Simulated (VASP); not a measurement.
The system is Ti.

```
Ti
1.0
     0.00000    2.03000    2.03000
     2.03000    0.00000    2.03000
     2.03000    2.03000    0.00000
Ti
1
Direct
  0.00000 0.00000 0.00000
```

This isn't the form of Ti at room conditions, which is hcp.

| Quantity | Value |
| --- | --- |
| Program | VASP 6.6.1 |
| Task | relaxation of cell and atoms |
| Functional | BLYP |
| Dispersion | D3(BJ) |
| Potentials or basis | VASP PAW PBE potentials, release 64 (Ti_sv) |
| Cutoff | 500 eV |
| k mesh | 15 × 15 × 15 |
| Occupations | fermi-dirac, width 0.05 eV |
| Spin | no spin polarisation |

At the start: pressure -8.2 GPa; volume 16.73 Å³/atom.

Question: Where does the relaxation end?

Answer: Over 3 steps the energy falls by 32.9 meV/atom and the volume is 15.51 Å³/atom (-7.3 %); space group Fm-3m (No. 225, to 0.1 Å) before and after.

Step by step:
```tsv
step	energy change (eV)	largest force (eV/Å)	pressure (GPa)	volume (Å³)
1	0.0000	0.0000	-8.15	16.73
2	-0.0179	0.0000	6.55	14.75
3	-0.0329	0.0000	-0.07	15.51
```

Final structure:
```cif
data_structure
_symmetry_space_group_name_H-M 'P 1'
_symmetry_Int_Tables_number 1
_cell_length_a 2.7994
_cell_length_b 2.7994
_cell_length_c 2.7994
_cell_angle_alpha 60.000
_cell_angle_beta 60.000
_cell_angle_gamma 60.000
_cell_volume 15.51
loop_
_atom_site_label
_atom_site_type_symbol
_atom_site_fract_x
_atom_site_fract_y
_atom_site_fract_z
_atom_site_occupancy
Ti1 Ti 0.00000 0.00000 0.00000 1
```

Caveat: the dispersion term is far too large for a dense solid, which distorts pressure and volume; the PAW data sets were made with another functional, which shifts forces and pressure a little.

Time and hardware: the BLYP+D3(BJ) cell relaxation behind this needed 1.8 min (wall time) on one MPI rank of Intel Xeon 8259CL. Command: `mpirun -np 1 vasp_std > vasp.out`. The host was shared with other jobs.
